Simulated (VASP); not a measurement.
# GaSi62 (a cell with a defect) in VASP: single point with PBE

Aim: the single point of GaSi62 (a cell with a defect) with PBE.

All numbers are computed with VASP 6.6.1; they aren't measurements. Logs are shortened: lines on timing, memory, paths and dates and some standing lists are left out, and cuts for length are marked.

### Step 1. The cell of the first run

The cell holds a defect, 63 atoms: a = 10.860 Å, b = 10.860 Å, c = 10.860 Å, α = 90.00°, β = 90.00°, γ = 90.00°.

### Step 2. Single point, PBE, collinear spin, zero start

INCAR reads:

```
PREC = Accurate
ENCUT = 520
EDIFF = 1E-6
ISMEAR = -1
SIGMA = 0.05
LREAL = Auto
LASPH = T
NELM = 150
ALGO = Normal
ISIF = 2
LWAVE = F
LCHARG = F
ISPIN = 2
MAGMOM = 0 0 0 0 0 0 0 0 0 0 0 0 0 0 0 0 0 0 0 0 0 0 0 0 0 0 0 0 0 0 0 0 0 0 0 0 0 0 0 0 0 0 0 0 0 0 0 0 0 0 0 0 0 0 0 0 0 0 0 0 0 0 0
LORBIT = 11
GGA = PE
NBANDS = 172
```

KPOINTS reads:

```
Automatic mesh
0
Gamma
  1 1 1
```

POSCAR reads:

```
GaSi62
1.0
   10.8600000000      0.0000000000      0.0000000000
    0.0000000000     10.8600000000      0.0000000000
    0.0000000000      0.0000000000     10.8600000000
Si Ga
62 1
Direct
    0.5008735727      0.0014190608     -0.0007529466
    0.6257381215      0.1242618785      0.1261707182
    0.7485809392      0.2491264273     -0.0007529466
    0.8746044199      0.3750558011      0.1249441989
    0.7507539595     -0.0007539595      0.2513261510
    0.8762189687      0.1211919890      0.3788080110
   -0.0000705341      0.0023510129      0.0019585635
    0.1250858195      0.1266290055      0.1262451197
    0.2493273481      0.2513756906     -0.0006726519
    0.3747512891      0.3752487109      0.1247512891
    0.4986243094      0.5006726519     -0.0006726519
    0.6233709945      0.6249141805      0.1262451197
    0.7476489871      0.7500705341      0.0019585635
    0.8750504604      0.8749495396      0.1252048803
    0.2492470534      0.0014190608      0.2508735727
    0.3761707182      0.1242618785      0.3757381215
    0.4997195212      0.2502804788      0.2497195212
    0.6257381215      0.3738292818      0.3757381215
    0.7485809392      0.5007529466      0.2508735727
    0.8758674033      0.6264310313      0.3767990792
    0.5013261510     -0.0007539595      0.5007539595
    0.6288080110      0.1211919890      0.6262189687
    0.7507539595      0.2486738490      0.5007539595
    0.8750504604      0.3747951197      0.6250504604
    0.7560550645     -0.0060550645      0.7466892265
    0.8758674033      0.1232009208      0.8735689687
   -0.0014697974      0.5021796501     -0.0021796501
    0.1241302026      0.6258697974      0.1236829650
    0.2478203499      0.7514697974     -0.0021796501
    0.3749441989      0.8753955801      0.1249441989
   -0.0007668508      0.2494119705      0.2505880295
    0.1250858195      0.3737548803      0.3733709945
    0.2493273481      0.5006726519      0.2486243094
    0.3762451197      0.6249141805      0.3733709945
    0.5005880295      0.7507668508      0.2505880295
    0.6288080110      0.8737810313      0.3788080110
   -0.0033107735     -0.0060550645      0.5060550645
    0.1235689687      0.1232009208      0.6258674033
    0.2492470534      0.2491264273      0.4985809392
    0.3749441989      0.3750558011      0.6246044199
    0.5008735727      0.5007529466      0.4985809392
    0.6267990792      0.6264310313      0.6258674033
    0.7560550645      0.7533107735      0.5060550645
    0.2519585635      0.0023510129      0.7499294659
    0.3762451197      0.1266290055      0.8750858195
    0.5005880295      0.2494119705      0.7492331492
    0.6233709945      0.3737548803      0.8750858195
    0.7476489871      0.4980414365      0.7499294659
    0.8672168508      0.6252637201      0.8747362799
   -0.0002614180      0.7502614180      0.2498709024
    0.1235689687      0.8741325967      0.3767990792
   -0.0000705341      0.4980414365      0.4976489871
    0.1247362799      0.6252637201      0.6172168508
    0.2519585635      0.7500705341      0.4976489871
    0.3752048803      0.8749495396      0.6250504604
   -0.0002614180      0.2501290976      0.7497385820
    0.1241302026      0.3763170350      0.8741302026
    0.2478203499      0.5021796501      0.7485302026
    0.3736829650      0.6258697974      0.8741302026
    0.4998709024      0.7502614180      0.7497385820
    0.6267990792      0.8741325967      0.8735689687
    0.1247362799      0.8827831492      0.8747362799
    0.9994233886      0.7505766114      0.7494233886
```

Potentials or basis: VASP PAW PBE potentials, release 64 (Si, Ga_d).

Command:

```
cat potpaw_PBE.64/Si/POTCAR potpaw_PBE.64/Ga_d/POTCAR > POTCAR
mpirun -np 1 vasp_gam > vasp.out
```

OUTCAR:

```text
PREC = Accurate
   ENCUT = 520
   EDIFF = 1E-6
   ISMEAR = -1
   LREAL = Auto
   LASPH = T
   NELM = 150
   ISIF = 2
   ISPIN = 2
   LORBIT = 11
   GGA = PE

 ion  position               nearest neighbor table
   1  0.501  0.001  0.999-  45 2.35   2 2.35  30 2.37  61 2.38
   2  0.626  0.124  0.126-   1 2.35   3 2.35   5 2.35  17 2.36
   3  0.749  0.249  0.999-  47 2.35   2 2.35   4 2.37  26 2.38
   4  0.875  0.375  0.125-  31 2.36  19 2.37   3 2.37  27 2.37
   5  0.751  0.999  0.251-  14 2.35   6 2.35  36 2.35   2 2.35
   6  0.876  0.121  0.379-   5 2.35  23 2.35  37 2.35  31 2.38
[... 54 lines left out ...]
  61  0.627  0.874  0.874-  13 2.34  60 2.35  25 2.36   1 2.38
  62  0.125  0.883  0.875-   7 2.33  44 2.33  29 2.37  63 2.40
  63  0.999  0.751  0.749-  49 2.40  53 2.40  62 2.40

  LATTYP: Found a simple cubic cell.
 ALAT       =    10.8600000000

  Lattice vectors:

 A1 = (  10.8600000000,   0.0000000000,   0.0000000000)
 A2 = (   0.0000000000,  10.8600000000,   0.0000000000)
 A3 = (   0.0000000000,   0.0000000000,  10.8600000000)

Analysis of symmetry for initial positions (statically):
=====================================================================
 Subroutine PRICEL returns:
 Original cell was already a primitive cell.

 Routine SETGRP: Setting up the symmetry group for a
 simple cubic supercell.

 Subroutine GETGRP returns: Found  6 space group operations
 (whereof  1 operations were pure point group operations)
 out of a pool of 48 trial point group operations.

The static configuration has the point symmetry C_1 .
 The point group associated with its full space group is C_3v.

Analysis of symmetry for dynamics (positions and initial velocities):
=====================================================================
 Subroutine PRICEL returns:
 Original cell was already a primitive cell.

 Routine SETGRP: Setting up the symmetry group for a
 simple cubic supercell.

 Subroutine GETGRP returns: Found  6 space group operations
 (whereof  1 operations were pure point group operations)
 out of a pool of 48 trial point group operations.

The dynamic configuration has the point symmetry C_1 .
 The point group associated with its full space group is C_3v.

Analysis of structural, dynamic, and magnetic symmetry:
=====================================================================
 Subroutine PRICEL returns:
 Original cell was already a primitive cell.

 Routine SETGRP: Setting up the symmetry group for a
 simple cubic supercell.

 Subroutine GETGRP returns: Found  6 space group operations
 (whereof  1 operations were pure point group operations)
 out of a pool of 48 trial point group operations.

The overall configuration has the point symmetry C_1 .
 The point group associated with its full space group is C_3v.

 Subroutine INISYM returns: Found  6 space group operations
 (whereof  1 operations are pure point group operations),
 and found     1 'primitive' translations

----------------------------------------------------------------------------------------

                                     Primitive cell

  volume of cell :    1280.8241

  direct lattice vectors                    reciprocal lattice vectors
    10.860000000  0.000000000  0.000000000     0.092081031  0.000000000  0.000000000
     0.000000000 10.860000000  0.000000000     0.000000000  0.092081031  0.000000000
     0.000000000  0.000000000 10.860000000     0.000000000  0.000000000  0.092081031

  length of vectors
    10.860000000 10.860000000 10.860000000     0.092081031  0.092081031  0.092081031

  position of ions in fractional coordinates (direct lattice)
     0.500873573  0.001419061  0.999247053
     0.625738121  0.124261879  0.126170718
     0.748580939  0.249126427  0.999247053
     0.874604420  0.375055801  0.124944199
     0.750753960  0.999246040  0.251326151
[... 161 lines left out ...]
   NGXF,Y,Z  is equivalent  to a cutoff of  25.72, 25.72, 25.72 a.u.
 SYSTEM =  unknown system
   PREC   = accura    normal or accurate (medium, high low for compatibility)
   ISTART =      0    job   : 0-new  1-cont  2-samecut
   ICHARG =      2    charge: 1-file 2-atom 10-const
   ISPIN  =      2    spin polarized calculation?
   LNONCOLLINEAR =      F non collinear calculations
   LSORBIT =      F    spin-orbit coupling
   LASPH  =      T    aspherical Exc in radial PAW
   ENCUT  =  520.0 eV  38.22 Ry    6.18 a.u.  20.19 20.19 20.19*2*pi/ulx,y,z
   NELM   =    150;   NELMIN=  2; NELMDL= -5     # of ELM steps
   EDIFF  = 0.1E-05   stopping-criterion for ELM
   LREAL  =      T    real-space projection
   EDIFFG = 0.1E-04   stopping-criterion for IOM
   NSW    =      0    number of steps for IOM
[... 5 lines left out ...]
   TEBEG  =    0.0;   TEEND  =   0.0 temperature during run
   PSTRESS=    0.0 pullay stress
   NELECT =     261.0000    total number of electrons
   NUPDOWN=      -1.0000    fix difference up-down
   EMIN   =  10.00;   EMAX   =-10.00  energy-range for DOS
   EFERMI =   0.00;   METHOD = LEGACY
   ISMEAR =    -1;   SIGMA  =   0.05  broadening in eV -4-tet -1-fermi 0-gaus
   EFERMI_NEDOS =   21; number of points for ismear=-14 and -15
   IALGO  =     38    algorithm
   IMIX   =      4    mixing-type and parameters
     AMIX     =   0.40;   BMIX     =  1.00
     AMIX_MAG =   1.60;   BMIX_MAG =  1.00
  volume/ion in A,a.u.               =      20.33       137.20
  Fermi-wavevector in a.u.,A,eV,Ry     =   0.963367  1.820500 12.627245  0.928076
  Thomas-Fermi vector in A             =   2.092906
   LORBIT       =     11    0 simple, 1 ext, 2 COOP (PROOUT), +10 PAW based schemes
   GGA     = PE    functional components
   LHFCALC =     F    Hartree Fock is set to
   AEXX    =    0.0000 exact exchange contribution
   IVDW    =     0    specifies the selected vdW correction
   LEPSILON=     F    determine dielectric tensor
   LRPA    =     F    only Hartree local field effects (RPA)
 spin polarized calculation
  energy-cutoff  :      520.00
  volume of cell :     1280.82
 maximum number of plane-waves:     17229
 NGX is ok and might be reduce to    84

 number of electron     260.9999979 magnetization       0.0001741

 number of electron     260.9999979 magnetization      -0.0042740

 Free energy of the ion-electron system (eV)
  ---------------------------------------------------
  ext. energy  EPLUGINS =         0.00000000
  ---------------------------------------------------
  free energy    TOTEN  =      -330.24028943 eV

  energy without entropy =     -330.09440571  energy(sigma->0) =     -330.16734757

 E-fermi :   6.2498     XC(G=0):  -9.3491

 val. band max:        5.4895757825   @ k =   0.0000   0.0000   0.0000
 cond. band min:       6.3166965223   @ k =   0.0000   0.0000   0.0000
 fundamental gap:      0.8271207398
 Fermi energy:         6.2497873145

 spin component 1

 k-point     1 :       0.0000    0.0000    0.0000
  band No.  band energies     occupation
      1      -8.9322      1.00000
      2      -8.9086      1.00000
      3      -8.9086      1.00000
      4      -8.8083      1.00000
      5      -8.8083      1.00000
      6      -6.2276      1.00000
[... 134 lines left out ...]
    141       6.8723      0.00000
    142       6.9255      0.00000
 Fermi energy:         6.2497873145

 spin component 2

 k-point     1 :       0.0000    0.0000    0.0000
  band No.  band energies     occupation
      1      -8.9322      1.00000
      2      -8.9086      1.00000
      3      -8.9086      1.00000
      4      -8.8083      1.00000
      5      -8.8083      1.00000
      6      -6.2277      1.00000
[... 134 lines left out ...]
    141       6.8723      0.00000
    142       6.9254      0.00000
 [bands above 142 left out]

------------------------ aborting loop because EDIFF is reached ----------------------------------------

  FORCE on cell =-STRESS in cart. coord.  units (eV):
  Direction    XX          YY          ZZ          XY          YZ          ZX
  --------------------------------------------------------------------------------------
  -------------------------------------------------------------------------------------
  Total       17.1744343     17.1744343     17.1744343      0.8484497      0.8484497     -0.8484497
  in kB       21.4834264     21.4834264     21.4834264      1.0613221      1.0613221     -1.0613221
  external PRESSURE =      21.4834264 kB  Pullay stress =       0.0000000 kB

 VOLUME and BASIS-vectors are now :
 -----------------------------------------------------------------------------
  energy-cutoff  :      520.00
  volume of cell :     1280.82
      direct lattice vectors                 reciprocal lattice vectors
    10.860000000  0.000000000  0.000000000     0.092081031  0.000000000  0.000000000
     0.000000000 10.860000000  0.000000000     0.000000000  0.092081031  0.000000000
     0.000000000  0.000000000 10.860000000     0.000000000  0.000000000  0.092081031

 POSITION                                       TOTAL-FORCE (eV/Angst)
 -----------------------------------------------------------------------------------
      5.43949      0.01541     10.85182         0.002927     -0.008955     -0.001013
      6.79552      1.34948      1.37021         0.000454     -0.000454      0.003238
      8.12959      2.70551     10.85182         0.008955     -0.002927     -0.001013
      9.49820      4.07311      1.35689        -0.000773      0.000882     -0.000882
      8.15319     10.85181      2.72940        -0.001757      0.001757     -0.002122
      9.51574      1.31615      4.11385        -0.007193      0.012597     -0.012597
[... 55 lines left out ...]
      1.35464      9.58703      9.49964         0.006090     -0.009844      0.006090
     10.85374      8.15126      8.13874        -0.013066      0.013066     -0.013066
 -----------------------------------------------------------------------------------
    total drift:                               -0.010057      0.010057     -0.010057

  FREE ENERGIE OF THE ION-ELECTRON SYSTEM (eV)
  ---------------------------------------------------
  free  energy   TOTEN  =      -330.2402894330 eV

  energy  without entropy=     -330.0944057054  energy(sigma->0) =     -330.16734757

 total charge

# of ion       s       p       d       tot
------------------------------------------
    1        0.744   0.944   0.000   1.688
    2        0.739   0.958   0.000   1.697
    3        0.744   0.944   0.000   1.688
    4        0.749   0.936   0.000   1.685
    5        0.740   0.960   0.000   1.699
    6        0.742   0.944   0.000   1.686
[... 55 lines left out ...]
   62        0.747   0.955   0.000   1.702
   63        0.935   0.774   9.954  11.663
--------------------------------------------------
tot         47.039  59.594   9.954 116.587

 magnetization (x)

# of ion       s       p       d       tot
------------------------------------------
    1       -0.000  -0.000   0.000  -0.000
    2       -0.000  -0.000   0.000  -0.000
    3       -0.000  -0.000   0.000  -0.000
    4        0.000  -0.000   0.000  -0.000
    5       -0.000  -0.000   0.000  -0.000
    6       -0.000  -0.000   0.000  -0.000
[... 55 lines left out ...]
   62       -0.000  -0.000   0.000  -0.000
   63        0.000   0.000  -0.000  -0.000
--------------------------------------------------
tot         -0.000  -0.001  -0.000  -0.002
```

Run time: 19 min. Hardware: 1 thread of Intel Xeon 8481C, shared host; peak memory 1.4 GiB.

Results:

```yaml
Free_energy: -330.2403 eV
Pressure: 2.1 GPa
Largest_force: 0.023 eV/Å
Band_gap_on_the_k_mesh: 0.83 eV
Net_moment: 0.00 μB per cell
Valence_electrons_inside_the_program's_atomic_spheres: Si 1.69, 1.70, 1.71, 1.64 (each value once); Ga 11.66
```

Forces on the atoms (eV/Å):
```
Si   0.003 -0.009 -0.001
Si   0.000  0.000  0.003
Si   0.009 -0.003 -0.001
Si  -0.001  0.001 -0.001
Si  -0.002  0.002 -0.002
Si  -0.007  0.013 -0.013
Si  -0.004  0.003  0.004
Si   0.004  0.002 -0.004
Si   0.001 -0.004  0.001
Si   0.002 -0.002  0.002
Si   0.004 -0.001  0.001
Si  -0.002 -0.004 -0.004
Si  -0.003  0.004  0.004
Si  -0.002  0.002 -0.003
Si  -0.001 -0.009  0.003
Si   0.003  0.000  0.000
Si  -0.002  0.002 -0.002
Si   0.000 -0.003  0.000
Si   0.009  0.001  0.003
Si   0.001 -0.008 -0.010
Si  -0.002  0.002 -0.002
Si  -0.013  0.013 -0.007
Si  -0.002  0.002 -0.002
Si  -0.002  0.003 -0.002
Si   0.010 -0.010 -0.005
Si   0.001  0.010  0.008
Si  -0.001  0.003 -0.003
Si   0.000  0.000  0.003
Si  -0.003  0.001 -0.003
Si  -0.001  0.001 -0.001
Si  -0.003 -0.006  0.006
Si   0.004  0.004 -0.002
Si   0.001 -0.001  0.004
Si  -0.004 -0.004 -0.002
Si   0.006  0.003  0.006
Si  -0.013  0.007 -0.013
Si  -0.005 -0.010  0.010
Si   0.008  0.010  0.001
Si  -0.001 -0.003  0.009
Si  -0.001  0.001 -0.001
Si   0.003  0.001  0.009
Si  -0.010 -0.008  0.001
Si   0.010  0.005  0.010
Si   0.004  0.003 -0.004
Si  -0.004  0.002  0.004
Si   0.006 -0.006 -0.003
Si  -0.002  0.004  0.004
Si  -0.003 -0.004 -0.004
Si   0.010 -0.006  0.006
Si  -0.001  0.001 -0.003
Si   0.008 -0.001 -0.010
Si  -0.004 -0.004 -0.003
Si   0.006 -0.006  0.010
Si   0.004  0.004 -0.003
Si  -0.003  0.002 -0.002
Si  -0.001  0.003 -0.001
Si   0.000 -0.003  0.000
Si  -0.003  0.003 -0.001
Si   0.003  0.000  0.000
Si  -0.003  0.001 -0.001
Si  -0.010 -0.001  0.008
Si   0.006 -0.010  0.006
Ga  -0.013  0.013 -0.013
```

Stress tensor (GPa, compression positive):
```
 2.15  0.11 -0.11
 0.11  2.15  0.11
-0.11  0.11  2.15
```

Levels at points of the mesh, in eV from the valence-band top:
Spin up:
```csv
k point,band 126,band 127,band 128,band 129,band 130,band 131,band 132,band 133,band 134,band 135
"(0.00, 0.00, 0.00)",-0.66,-0.66,-0.08,-0.08,0.00,0.83,0.83,0.94,0.96,0.96
```
Spin down:
```csv
k point,band 128,band 129,band 130,band 131,band 132,band 133
"(0.00, 0.00, 0.00)",-0.08,-0.08,0.00,0.83,0.83,0.94
```

Caveat: the k points lie up to 0.58 Å⁻¹ apart; no moment was typed at the start, so none could form.
